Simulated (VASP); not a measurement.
A run of VASP 6.6.1:

INCAR

```
  ALGO = Normal
  EDIFF = 1E-6
  ENCUT = 520
  GGA = PS
  ISIF = 2
  ISMEAR = -1
  LASPH = T
  LCHARG = T
  LELF = T
  LREAL = F
  LVHAR = T
  LWAVE = F
  NBANDS = 18
  NELM = 80
  PREC = Accurate
  SIGMA = 0.05
```

File KPOINTS:

```
k-points
0
Gamma
  10 10 10
```

POSCAR

```
ZnAg
1.0
    3.1560000000      0.0000000000      0.0000000000
    0.0000000000      3.1560000000      0.0000000000
    0.0000000000      0.0000000000      3.1560000000
Zn Ag
1 1
Direct
    0.4550000000      0.4550000000      0.4550000000
    0.0450000000      0.0450000000      0.0450000000
```

Potentials or basis: VASP PAW PBE potentials, release 64 (Zn, Ag).

Command:

```bash
$ cat potpaw_PBE.64/Zn/POTCAR potpaw_PBE.64/Ag/POTCAR > POTCAR
$ mpirun -np 1 vasp_std > vasp.out
```

Hardware: 1 thread of Intel(R) Xeon(R) 6975P-C (Granite Rapids), on a shared host.

**Question.** Estimate the wall time of this run.

**Answer.** It took 15 s on 1 thread of Intel(R) Xeon(R) 6975P-C (Granite Rapids), with other jobs on the host, peak memory 0.19 GiB. Counts: scf iterations 12, k points 116.
